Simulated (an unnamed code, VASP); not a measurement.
## One calculation of Zr2C3, two programs

```
Zr C
1.0
     3.15143    0.00000    0.00000
    -1.57572    2.72922    0.00000
     0.00000    0.00000    6.75556
Zr C
2 3
Cartesian
  0.0000 1.8195 1.3290
  1.5757 0.9097 5.4265
  0.0000 0.0000 0.0000
  0.0000 1.8195 3.6518
  1.5757 0.9097 3.1038
```

Alike in both runs: functional PBE; k mesh 6 × 6 × 4; occupations gaussian, width 0.1 eV; no spin polarisation.

The unnamed code relaxed the structure, and its values are those at the end. VASP's run is a single point on that final structure, the one shown.

```csv
,VASP,unnamed code
version,VASP 6.6.1,unnamed code
potentials or method,"VASP PAW PBE potentials, release 64 (Zr_sv, C)","scalar-relativistic, plane waves, PAW"
plane-wave cutoff (eV),520,420
valence electrons in the cell,36,36
```

```csv
,VASP,unnamed code,unnamed code less VASP
gap on the k mesh at the Fermi level (eV),none,none,-
pressure (GPa),0.3,0.1,-0.23
rms of the force components (eV/Å),0.004,0.001,-0.0028
```

A gap of «none» marks a metal or a gap that the smearing closes.

The k mesh is coarse, so the values compare programs but aren't converged.

Time and hardware:

|  | unnamed code | VASP |
| --- | --- | --- |
| wall time | 17 s | not given |
| run on | 1 thread | 1 core |
| processor | Intel Xeon 6975P-C (Granite Rapids) | Intel Xeon Platinum 8259CL (Skylake/Cascade Lake) |
| launch command | `dft run input.yaml --threads 1 --pin off --max-ram 2560MiB --backend cpu --events-out ev --progress --plain --runs-dir out` | `mpirun -np 1 vasp_std > vasp.out` |

Each time is that of a single run on a shared host, so it is rough. The unnamed code's time covers its whole relaxation, of 16 steps. The unnamed code was a development build.
